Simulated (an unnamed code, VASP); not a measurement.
# One calculation of Zr3NbTe2, two programs

```
Zr Nb Te
1.0
     5.88392    0.00000    0.00000
    -2.94196    5.09562    0.00000
     0.00000    0.00000    4.74726
Zr Nb Te
3 1 2
Direct
  0.50000 0.00000 0.50000
  0.50000 0.50000 0.50000
  0.00000 0.50000 0.50000
  0.00000 0.00000 0.00000
  0.33333 0.66667 0.00000
  0.66667 0.33333 0.00000
```

Change from the starting cell: species swapped into the LaB2Ir3 type (P6/mmm, No. 191).

Alike in both runs: task relaxation of cell and atoms; functional PBE; k mesh 6 × 6 × 8; occupations gaussian, width 0.1 eV; no spin polarisation.

|  | VASP | unnamed code |
| --- | --- | --- |
| version | VASP 6.6.1 | unnamed code |
| potentials or method | VASP PAW PBE potentials, release 64 (Zr_sv, Nb_sv, Te) | scalar-relativistic, plane waves, PAW |
| plane-wave cutoff (eV) | 600 | 420 |
| valence electrons in the cell | 61 | 81 |

VASP gave:

* gap on the k mesh at the Fermi level, each at its own relaxed structure (eV): none
* relaxed volume (Å³/atom): 23.56
* relaxed length of the cell vector where the two differ most in proportion (Å): 4.793

What did the unnamed code give for the same quantities?

gap on the k mesh at the Fermi level, each at its own relaxed structure (eV): none; relaxed volume (Å³/atom): 23.56; relaxed length of the cell vector where the two differ most in proportion (Å): 4.795.

A gap of «none» marks a metal or a gap that the smearing closes. VASP's potentials hold 61 valence electrons a cell and the unnamed code's 81, so a difference there can come from the potentials and not from the codes.

Spin-orbit coupling is off throughout.

Time and hardware:

|  | VASP | unnamed code |
| --- | --- | --- |
| wall time | not given | 34 s |
| run on | 1 core | 1 thread |
| processor | Intel Xeon Platinum 8175M (Skylake/Cascade Lake) | Intel Xeon 6975P-C (Granite Rapids) |
| launch command | `mpirun -np 1 vasp_std > vasp.out` | `dft run input.yaml --threads 1 --pin off --max-ram 2560MiB --backend cpu --events-out ev --progress --plain --runs-dir out` |

Each time is that of a single run on a shared host, so it is rough. The unnamed code's time covers its whole relaxation, of 4 steps. The unnamed code was a development build.
